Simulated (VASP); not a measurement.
# Al2ClF (Cmmm) in VASP: a series of runs

Al2ClF is run at these levels: PBE; tasks: single point.

All numbers are computed with VASP 6.6.1; they aren't measurements. Logs are shortened: lines on timing, memory, paths and dates and some standing lists are left out, and cuts for length are marked.

## (1) The cell of the first run

Symmetry: Cmmm, No. 65, orthorhombic system. The conventional cell has a = 5.779 Å, b = 8.555 Å, c = 3.003 Å, α = 90.00°, β = 90.00°, γ = 90.00°. Al (site symmetry m2m) has 1 F at 1.88 Å and 1 Cl at 2.40 Å within 2.5 Å. Within 3.2 Å of Cl (site symmetry mmm) lie 2 Al at 2.40 Å and 2 F at 2.89 Å and 2 Cl at 3.00 Å. Within 2.5 Å of F (site symmetry mmm) lie 2 Al at 1.88 Å.

## (2) Single point, PBE

INCAR

```
PREC = Accurate
ENCUT = 520
EDIFF = 1E-7
ISMEAR = 0
SIGMA = 0.2
LREAL = F
LASPH = T
NELM = 80
ALGO = Normal
ISIF = 2
LWAVE = F
LCHARG = F
GGA = PE
NBANDS = 30
```

KPOINTS

```
Automatic mesh
0
Gamma
  8 4 2
```

POSCAR

```
Al2ClF
1.0
    0.0000000000      0.0000000000     -3.0027461248
    2.8895976373     -4.2772828537      0.0000000000
   -8.6687929120     -4.2772828537      0.0000000000
Al Cl F
4 2 2
Direct
    1.0000000000      0.5792734242      0.8597578081
    1.0000000000      0.0792734242      0.3597578081
    1.0000000000      0.9207265758      0.6402421919
    1.0000000000      0.4207265758      0.1402421919
    1.0000000000      0.5000000000      0.5000000000
    1.0000000000      0.0000000000      1.0000000000
    1.0000000000      0.2500000000      0.7500000000
    1.0000000000      0.7500000000      0.2500000000
```

Potentials or basis: VASP PAW PBE potentials, release 64 (Al, Cl, F).

The run is started by

```
$ cat potpaw_PBE.64/Al/POTCAR potpaw_PBE.64/Cl/POTCAR potpaw_PBE.64/F/POTCAR > POTCAR
$ mpirun -np 1 vasp_std > vasp.out
```

OUTCAR:

```text
PREC = Accurate
   ENCUT = 520
   EDIFF = 1E-7
   ISMEAR = 0
   LREAL = F
   LASPH = T
   NELM = 80
   ISIF = 2
   GGA = PE

 ion  position               nearest neighbor table
   1  0.000  0.579  0.860-   7 1.88   6 2.40   4 2.94   3 2.94
   2  0.000  0.079  0.360-   8 1.88   5 2.40   3 2.94   4 2.94
   3  0.000  0.921  0.640-   7 1.88   5 2.40   2 2.94   1 2.94
   4  0.000  0.421  0.140-   8 1.88   6 2.40   1 2.94   2 2.94
   5  0.000  0.500  0.500-   2 2.40   3 2.40
   6  0.000  0.000  0.000-   1 2.40   4 2.40
   7  0.000  0.250  0.750-   1 1.88   3 1.88
   8  0.000  0.750  0.250-   2 1.88   4 1.88

  LATTYP: Found a simple monoclinic cell.
 ALAT       =     5.1618720554
 B/A-ratio  =     0.5817164960
 C/A-ratio  =     1.8726923127
 COS(beta)  =    -0.1353603298

  Lattice vectors:

 A1 = (   2.8895976373,  -4.2772828537,   0.0000000000)
 A2 = (   0.0000000000,   0.0000000000,   3.0027461248)
 A3 = (  -8.6687929120,  -4.2772828537,   0.0000000000)

Analysis of symmetry for initial positions (statically):
=====================================================================
 Subroutine PRICEL returns following result:

  LATTYP: Found a base centered orthorhombic cell.
 ALAT       =     5.7791952747
 B/A-ratio  =     1.4802347560
 C/A-ratio  =     0.5195785887

  Lattice vectors:

 A1 = (  -2.8895976374,  -4.2772828537,   0.0000000000)
 A2 = (  -2.8895976373,   4.2772828537,   0.0000000000)
 A3 = (   0.0000000000,   0.0000000000,  -3.0027461248)

   2 primitive cells build up your supercell.

 Routine SETGRP: Setting up the symmetry group for a
 simple monoclinic supercell.

 Subroutine GETGRP returns: Found  4 space group operations
 (whereof  4 operations were pure point group operations)
 out of a pool of  4 trial point group operations.

The static configuration has the point symmetry C_2h.

Analysis of symmetry for dynamics (positions and initial velocities):
=====================================================================
 Subroutine PRICEL returns following result:

  LATTYP: Found a base centered orthorhombic cell.
 ALAT       =     5.7791952747
 B/A-ratio  =     1.4802347560
 C/A-ratio  =     0.5195785887

  Lattice vectors:

 A1 = (  -2.8895976374,  -4.2772828537,   0.0000000000)
 A2 = (  -2.8895976373,   4.2772828537,   0.0000000000)
 A3 = (   0.0000000000,   0.0000000000,  -3.0027461248)

   2 primitive cells build up your supercell.

 Routine SETGRP: Setting up the symmetry group for a
 simple monoclinic supercell.

 Subroutine GETGRP returns: Found  4 space group operations
 (whereof  4 operations were pure point group operations)
 out of a pool of  4 trial point group operations.

The dynamic configuration has the point symmetry C_2h.

 Subroutine INISYM returns: Found  4 space group operations
 (whereof  4 operations are pure point group operations),
 and found     2 'primitive' translations

----------------------------------------------------------------------------------------

                                     Primitive cell

  volume of cell :      74.2256

  direct lattice vectors                    reciprocal lattice vectors
    -2.889597637 -4.277282854  0.000000000    -0.173034471 -0.116896641  0.000000000
    -2.889597637  4.277282854  0.000000000    -0.173034471  0.116896641  0.000000000
     0.000000000  0.000000000 -3.002746125     0.000000000  0.000000000 -0.333028487

  length of vectors
     5.161872055  5.161872055  3.002746125     0.208819906  0.208819906  0.333028487

  position of ions in fractional coordinates (direct lattice)
     0.719515616  0.280484384  0.000000000
     0.280484384  0.719515616  0.000000000
     0.000000000  1.000000000  0.000000000
     0.500000000  0.500000000  0.000000000

  ion indices of the primitive-cell ions
   primitive index   ion index
                 1           1
                 2           4
                 3           5
                 4           7

----------------------------------------------------------------------------------------

 KPOINTS: Automatic mesh

Automatic generation of k-mesh.
 Grid dimensions read from file:
 generate k-points for:    8    4    2

 Generating k-lattice:

  Cartesian coordinates                     Fractional coordinates (reciprocal lattice)
     0.000000000  0.000000000 -0.041628561     0.125000000  0.000000000  0.000000000
     0.021629309 -0.043836241  0.000000000     0.000000000  0.250000000  0.000000000
    -0.043258618 -0.029224160  0.000000000     0.000000000  0.000000000  0.500000000

  Length of vectors
     0.041628561  0.048881929  0.052204976

  Shift w.r.t. Gamma in fractional coordinates (k-lattice)
     0.000000000  0.000000000  0.000000000

 Subroutine IBZKPT returns following result:
 ===========================================

 Found     30 irreducible k-points:

 Following reciprocal coordinates:
            Coordinates               Weight
  0.000000  0.000000  0.000000      1.000000
  0.125000  0.000000  0.000000      2.000000
  0.250000  0.000000  0.000000      2.000000
  0.375000  0.000000  0.000000      2.000000
  0.500000  0.000000  0.000000      1.000000
  0.000000  0.250000  0.000000      2.000000
[... 16 lines left out ...]
  0.250000  0.250000  0.500000      4.000000
  0.375000  0.250000  0.500000      4.000000
 [... further k-points ...]
   k-points           NKPTS =     30   k-points in BZ     NKDIM =     30   number of bands    NBANDS=     30
   number of dos      NEDOS =    301   number of ions     NIONS =      8
   total plane-waves  NPLWV =  69120
   dimension x,y,z NGX =    24 NGY =   40 NGZ =   72
   dimension x,y,z NGXF=    48 NGYF=   80 NGZF=  144
   ions per type =               4   2   2
   NGX,Y,Z   is equivalent  to a cutoff of  13.29, 12.88, 12.38 a.u.
   NGXF,Y,Z  is equivalent  to a cutoff of  26.58, 25.77, 24.77 a.u.
 SYSTEM =  unknown system
   PREC   = accura    normal or accurate (medium, high low for compatibility)
   ISTART =      0    job   : 0-new  1-cont  2-samecut
   ICHARG =      2    charge: 1-file 2-atom 10-const
   ISPIN  =      1    spin polarized calculation?
   LNONCOLLINEAR =      F non collinear calculations
   LSORBIT =      F    spin-orbit coupling
   LASPH  =      T    aspherical Exc in radial PAW
   ENCUT  =  520.0 eV  38.22 Ry    6.18 a.u.   5.58  9.60 17.97*2*pi/ulx,y,z
   NELM   =     80;   NELMIN=  2; NELMDL= -5     # of ELM steps
   EDIFF  = 0.1E-06   stopping-criterion for ELM
   LREAL  =      F    real-space projection
   EDIFFG = 0.1E-05   stopping-criterion for IOM
   NSW    =      0    number of steps for IOM
   IBRION =     -1    ionic relax: 0-MD 1-quasi-New 2-CG
   NFREE  =      0    steps in history (QN), initial steepest desc. (CG)
   ISIF   =      2    stress and relaxation
   ISYM   =      2    0-nonsym 1-usesym 2-fastsym
   POTIM  = 0.5000    time-step for ionic-motion
   TEBEG  =    0.0;   TEEND  =   0.0 temperature during run
   PSTRESS=    0.0 pullay stress
   NELECT =      40.0000    total number of electrons
   NUPDOWN=      -1.0000    fix difference up-down
   EMIN   =  10.00;   EMAX   =-10.00  energy-range for DOS
   EFERMI =   0.00;   METHOD = LEGACY
   ISMEAR =     0;   SIGMA  =   0.20  broadening in eV -4-tet -1-fermi 0-gaus
   EFERMI_NEDOS =   21; number of points for ismear=-14 and -15
   IALGO  =     38    algorithm
   IMIX   =      4    mixing-type and parameters
     AMIX     =   0.40;   BMIX     =  1.00
     AMIX_MAG =   1.60;   BMIX_MAG =  1.00
  volume/ion in A,a.u.               =      18.56       125.22
  Fermi-wavevector in a.u.,A,eV,Ry     =   1.057386  1.998170 15.212197  1.118065
  Thomas-Fermi vector in A             =   2.192657
   LORBIT       =      0    0 simple, 1 ext, 2 COOP (PROOUT), +10 PAW based schemes
   GGA     = PE    functional components
   LHFCALC =     F    Hartree Fock is set to
   AEXX    =    0.0000 exact exchange contribution
   IVDW    =     0    specifies the selected vdW correction
   LEPSILON=     F    determine dielectric tensor
   LRPA    =     F    only Hartree local field effects (RPA)
 non-spin polarized calculation
 Gauss-broadening in eV      SIGMA  =   0.20
  energy-cutoff  :      520.00
  volume of cell :      148.45
 maximum number of plane-waves:      4022
 NGX is ok and might be reduce to    24
   NGX = 11   NGY = 19   NGZ = 35

 number of electron      39.9999998 magnetization

 Free energy of the ion-electron system (eV)
  ---------------------------------------------------
  ext. energy  EPLUGINS =         0.00000000
  ---------------------------------------------------
  free energy    TOTEN  =       -30.23403681 eV

  energy without entropy =      -30.18816036  energy(sigma->0) =      -30.21109858

 E-fermi :   4.2484     XC(G=0):  -9.1715

 val. band max:        4.2026751456   @ k =   0.3750   0.2500   0.0000
 cond. band min:       4.2766731860   @ k =   0.3750   0.2500   0.5000
 fundamental gap:      0.0739980404
 Fermi energy:         4.2484305806

 k-point     1 :       0.0000    0.0000    0.0000
  band No.  band energies     occupation
      1     -20.9700      2.00000
      2     -20.9669      2.00000
      3     -11.7113      2.00000
      4     -11.7085      2.00000
      5      -4.7857      2.00000
      6      -4.6138      2.00000
[... 22 lines left out ...]
     29      11.8877      0.00000
     30      11.8931      0.00000

 k-point     2 :       0.1250    0.0000    0.0000
  band No.  band energies     occupation
      1     -20.9516      2.00000
      2     -20.9487      2.00000
      3     -11.6095      2.00000
      4     -11.6073      2.00000
      5      -4.7153      2.00000
      6      -4.5573      2.00000
[... 22 lines left out ...]
     29      11.5723      0.00000
     30      11.6676      0.00000

 k-point     3 :       0.2500    0.0000    0.0000
  band No.  band energies     occupation
      1     -20.9072      2.00000
      2     -20.9044      2.00000
      3     -11.3462      2.00000
      4     -11.3461      2.00000
      5      -4.5412      2.00000
      6      -4.4180      2.00000
[... 682 lines left out ...]
     29      10.1491      0.00000
     30      10.6294      0.00000

 k-point    24 :       0.3750    0.2500    0.5000
  band No.  band energies     occupation
      1     -20.8601      2.00000
      2     -20.8597      2.00000
      3     -11.0587      2.00000
      4     -11.0296      2.00000
      5      -4.4579      2.00000
      6      -4.3444      2.00000
[... 22 lines left out ...]
     29      10.5310      0.00000
     30      10.6654      0.00000

 [... further k-points ...]
[... 5 lines left out ...]
  --------------------------------------------------------------------------------------
  -------------------------------------------------------------------------------------
  Total       -0.1539619     -0.0039520     -0.1964041      0.0196842      0.0000000      0.0000000
  in kB       -1.6616511     -0.0426519     -2.1197137      0.2124438      0.0000000      0.0000000
  external PRESSURE =      -1.2746722 kB  Pullay stress =       0.0000000 kB

 VOLUME and BASIS-vectors are now :
 -----------------------------------------------------------------------------
  energy-cutoff  :      520.00
  volume of cell :      148.45
      direct lattice vectors                 reciprocal lattice vectors
     0.000000000  0.000000000 -3.002746125     0.000000000  0.000000000 -0.333028487
     2.889597637 -4.277282854  0.000000000     0.086517236 -0.175344962  0.000000000
    -8.668792912 -4.277282854  0.000000000    -0.086517236 -0.058448321  0.000000000

 POSITION                                       TOTAL-FORCE (eV/Angst)
 -----------------------------------------------------------------------------------
     -5.77920     -6.15514      0.00000        -0.019807     -0.002528      0.000000
     -2.88960     -1.87786      0.00000        -0.019807     -0.002528     -0.000000
     -2.88960     -6.67670      0.00000         0.019807      0.002528      0.000000
      0.00000     -2.39942      0.00000         0.019807      0.002528      0.000000
     -2.88960     -4.27728      0.00000        -0.000000      0.000000     -0.000000
      0.00000      0.00000      0.00000        -0.000000     -0.000000     -0.000000
     -5.77920     -4.27728      0.00000        -0.000000     -0.000000     -0.000000
     -0.00000     -4.27728      0.00000        -0.000000      0.000000     -0.000000
 -----------------------------------------------------------------------------------
    total drift:                               -0.000000     -0.000000      0.000000

  FREE ENERGIE OF THE ION-ELECTRON SYSTEM (eV)
  ---------------------------------------------------
  free  energy   TOTEN  =       -30.2340368074 eV

  energy  without entropy=      -30.1881603608  energy(sigma->0) =      -30.21109858
```

It took 3.3 min on 1 thread of AMD EPYC 7R43 (Zen 3), shared host; peak memory 0.25 GiB.

What came out:

```yaml
Free_energy: -30.2340 eV
Pressure: -0.1 GPa
Largest_force: 0.020 eV/Å
Band_gap_on_the_k_mesh: zero (bands 20 and 21 overlap by 0.64 eV)
```

Forces on the atoms (eV/Å):
```
Al  -0.020 -0.003  0.000
Al  -0.020 -0.003  0.000
Al   0.020  0.003  0.000
Al   0.020  0.003  0.000
Cl   0.000  0.000  0.000
Cl   0.000  0.000  0.000
F    0.000  0.000  0.000
F    0.000  0.000  0.000
```

Stress tensor (GPa, compression positive):
```
-0.17  0.02  0.00
 0.02  0.00  0.00
 0.00  0.00 -0.21
```

Levels at points of the mesh, in eV from the Fermi level:
| k point | band 18 | band 19 | band 20 | band 21 | band 22 | band 23 |
| --- | --- | --- | --- | --- | --- | --- |
| (0.00, 0.00, 0.00) | -1.73 | -1.17 | -1.17 | 0.44 | 2.76 | 3.03 |
| (0.50, 0.00, 0.00) | -0.66 | -0.62 | -0.38 | -0.24 | 0.45 | 0.82 |
| (0.00, 0.50, 0.00) | -1.72 | -1.15 | -1.15 | 0.85 | 0.85 | 3.89 |
| (0.50, 0.50, 0.00) | -1.53 | 0.14 | 0.14 | 0.87 | 0.87 | 1.06 |
| (0.00, 0.00, 0.50) | -1.71 | -1.17 | -1.17 | 0.87 | 0.87 | 4.97 |
| (0.50, 0.00, 0.50) | -1.35 | -0.51 | -0.51 | 0.23 | 0.23 | 0.70 |
| (0.00, 0.50, 0.50) | -1.61 | -1.17 | -1.14 | 0.11 | 2.76 | 2.97 |
| (0.50, 0.50, 0.50) | -0.67 | -0.62 | -0.24 | 0.83 | 0.96 | 1.85 |

## (3) Single point, PBE

INCAR

```
SYSTEM = Al2ClF
ALGO = Normal ; EDIFF = 1E-6
ENCUT = 520 ; GGA = PE
ISIF = 2 ; ISMEAR = 0
LASPH = .True. ; LCHARG = .False.
LREAL = .False. ; LWAVE = .False.
NBANDS = 18 ; NELM = 80
PREC = Accurate ; SIGMA = 0.1
```

KPOINTS

```
k-points
0
Gamma
  10 10 16
  0 0 0
```

POSCAR

```
Al2ClF
1.0
    2.8895976373     -4.2772828537      0.0000000000
    2.8895976373      4.2772828537      0.0000000000
    0.0000000000      0.0000000000      3.0027461248
Al Cl F
2 1 1
Direct
    0.7195156161      0.2804843839      0.0000000000
    0.2804843839      0.7195156161      0.0000000000
    0.0000000000      0.0000000000      0.0000000000
    0.5000000000      0.5000000000      0.0000000000
```

Potentials or basis: VASP PAW PBE potentials, release 64 (Al, Cl, F).

The run is started by

```
$ cat potpaw_PBE.64/Al/POTCAR potpaw_PBE.64/Cl/POTCAR potpaw_PBE.64/F/POTCAR > POTCAR
$ mpirun -np 1 vasp_std > vasp.out
```

It took 7.5 min on 1 thread of AMD EPYC 7R43 (Zen 3), shared host; peak memory 0.4 GiB.

Results (log left out):

```yaml
Free_energy: -15.1164 eV
Pressure: -0.1 GPa
Largest_force: 0.013 eV/Å
Band_gap_on_the_k_mesh: zero (bands 10 and 11 overlap by 1.71 eV)
```

Forces on the atoms (eV/Å):
```
Al   0.000 -0.013  0.000
Al   0.000  0.013  0.000
Cl   0.000  0.000  0.000
F    0.000  0.000  0.000
```

Stress tensor (GPa, compression positive):
```
-0.15  0.00  0.00
 0.00 -0.07  0.00
 0.00  0.00 -0.16
```

Levels at points of the mesh, in eV from the Fermi level:
| k point | band 6 | band 7 | band 8 | band 9 | band 10 | band 11 | band 12 | band 13 | band 14 | band 15 |
| --- | --- | --- | --- | --- | --- | --- | --- | --- | --- | --- |
| (0.00, 0.00, 0.00) | -5.59 | -5.59 | -3.16 | -1.99 | -1.20 | 0.41 | 4.57 | 7.49 | 7.53 | 7.61 |
| (0.50, 0.00, 0.00) | -5.58 | -4.38 | -3.67 | -1.76 | -1.20 | 2.73 | 3.00 | 4.86 | 6.84 | 7.61 |
| (0.50, 0.50, 0.00) | -5.58 | -3.56 | -2.10 | -1.64 | -1.17 | 0.08 | 2.93 | 5.18 | 7.65 | 8.34 |
| (0.00, 0.00, 0.50) | -5.22 | -5.09 | -2.57 | -2.18 | -0.42 | 0.42 | 0.82 | 4.09 | 5.08 | 5.26 |
| (0.50, 0.00, 0.50) | -5.70 | -5.16 | -3.33 | -0.69 | -0.66 | -0.27 | 0.79 | 5.84 | 5.84 | 6.23 |
| (0.50, 0.50, 0.50) | -5.72 | -4.98 | -2.81 | -2.00 | 0.93 | 1.82 | 2.13 | 2.25 | 3.07 | 5.88 |

The gap in the log of VASP goes by the Fermi energy; the results here count the filled bands.